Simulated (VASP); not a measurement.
**VN2: single point with PBEsol**

The system is VN2.

```
V N
1.0
    -2.18358    2.18358    2.57805
     2.18358   -2.18358    2.57805
     2.18358    2.18358   -2.57805
V N
2 4
Direct
  0.25000 0.25000 0.00000
  0.75000 0.75000 0.00000
  0.11426 0.61426 0.72852
  0.61426 0.88574 0.50000
  0.88574 0.38574 0.27148
  0.38574 0.11426 0.50000
```

This cell differs from its parent crystal: strain +0.025 along x and y, +0.050 along z.

```
Program             : VASP 6.6.1
Task                : single point
Functional          : PBEsol
Potentials or basis : VASP PAW PBE potentials, release 64 (V_sv, N)
Cutoff              : 520 eV
k mesh              : 16 × 16 × 16
Occupations         : gaussian, width 0.15 eV
Spin                : no spin polarisation
```

| Property | Result |
| --- | --- |
| Pressure | -27.1 GPa |
| Largest force | 0.567 eV/Å |
| Band gap on the k mesh | zero (bands 23 and 24 overlap by 0.33 eV) |

Forces on the atoms (eV/Å):
```
V    0.000  0.000  0.000
V    0.000  0.000  0.000
N   -0.401 -0.401  0.000
N    0.401 -0.401  0.000
N    0.401  0.401  0.000
N   -0.401  0.401  0.000
```

Stress tensor (GPa, compression positive):
```
-25.53   0.00   0.00
  0.00 -25.53   0.00
  0.00   0.00 -30.37
```

Levels at points of the mesh, in eV from the Fermi level:
```tsv
k point	band 19	band 20	band 21	band 22	band 23	band 24	band 25	band 26	band 27	band 28
(0.00, 0.00, 0.00)	-3.26	-2.63	-2.41	-2.41	-2.27	0.73	0.79	0.79	1.09	1.73
(0.50, 0.00, 0.00)	-3.10	-3.10	-2.92	-2.92	0.18	0.18	0.66	0.66	0.90	0.90
(0.50, 0.50, 0.00)	-4.56	-4.44	-2.51	-2.32	-1.18	0.04	0.66	1.05	1.62	1.99
(0.50, 0.50, 0.50)	-4.44	-2.05	-2.05	-0.25	-0.16	-0.10	0.05	0.07	1.76	1.76
```

Wall time 17 min on 1 thread of AMD EPYC 7R13, on a shared host, peak memory 0.51 GiB.

Caveat: the cell differs from its parent crystal (strain +0.025 along x and y, +0.050 along z); the cell stands under tension; the PAW data sets were made with another functional, which shifts forces and pressure a little; the run has no spin polarisation.
